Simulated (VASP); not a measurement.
A run of VASP 6.6.1:

File INCAR:

```
SYSTEM = ScSn7O15
PREC = Accurate
ENCUT = 520
EDIFF = 1E-6
ISMEAR = -1
SIGMA = 0.01
LREAL = .FALSE.
LASPH = .TRUE.
NELM = 120
ALGO = Normal
ISIF = 2
LWAVE = .FALSE.
LCHARG = .FALSE.
GGA = PE
NBANDS = 116
NELECT = 200.0
GGA_COMPAT = .FALSE.
```

Contents of KPOINTS:

```
Automatic mesh
0
G
  1 1 1
  0 0 0
```

The input POSCAR:

```
ScSn7O15
1.0
    4.8274600320      4.8274600320      0.0000000000
   -4.8274600320      4.8274600320      0.0000000000
    0.0000000000      0.0000000000      6.4759066843
Sn O Sc
7 15 1
Direct
   -0.0345538210      0.4997321125      0.2731816029
    0.5038083216     -0.0006018279      0.2478409379
    0.0032966593      0.0003533950      0.0009162944
    0.4925903381      0.4996810438     -0.0026025386
    0.0019410653      0.5010133411      0.7562133273
    0.5054500974     -0.0012561145      0.7496929186
    0.0049287393      0.0000176842      0.4987412990
    0.0045674082      0.8087300166      0.2507007671
    0.5075155341      0.3042783945      0.2484484369
    0.0027867343      0.1910295804      0.2505527736
    0.5081987867      0.6948280232      0.2481490940
    0.3090742310      0.0001016120     -0.0019752617
    0.8010986896      0.5015149777     -0.0054189857
    0.1843526626      0.4987962676      0.0111468463
    0.6987531431     -0.0015123006     -0.0008838085
    0.0013954754      0.8089264978      0.7496392057
    0.5084720849      0.3042341424      0.7482013990
   -0.0006092770      0.1926841559      0.7483988777
    0.5067669207      0.6939025091      0.7466828296
    0.3103214547      0.0018191575      0.4996119056
    0.1927777561      0.5018063408      0.5077937716
    0.6981746885     -0.0020536739      0.4985868008
    0.4796370723      0.4976983040      0.4951910942
```

Potentials or basis: VASP PAW PBE potentials, release 64 (Sn_d, O, Sc_sv).

Command:

```console
$ cat potpaw_PBE.64/Sn_d/POTCAR potpaw_PBE.64/O/POTCAR potpaw_PBE.64/Sc_sv/POTCAR > POTCAR
$ mpirun -np 1 vasp_gam > vasp.out
```

Hardware: 1 thread of Intel Xeon 8481C, with other jobs on the host.

Problem. How long does it take, and how much memory?

Solution. It took 66 s on 1 thread of Intel Xeon 8481C, on a shared host, peak memory 0.33 GiB. Counts: scf iterations 16, k points 1.
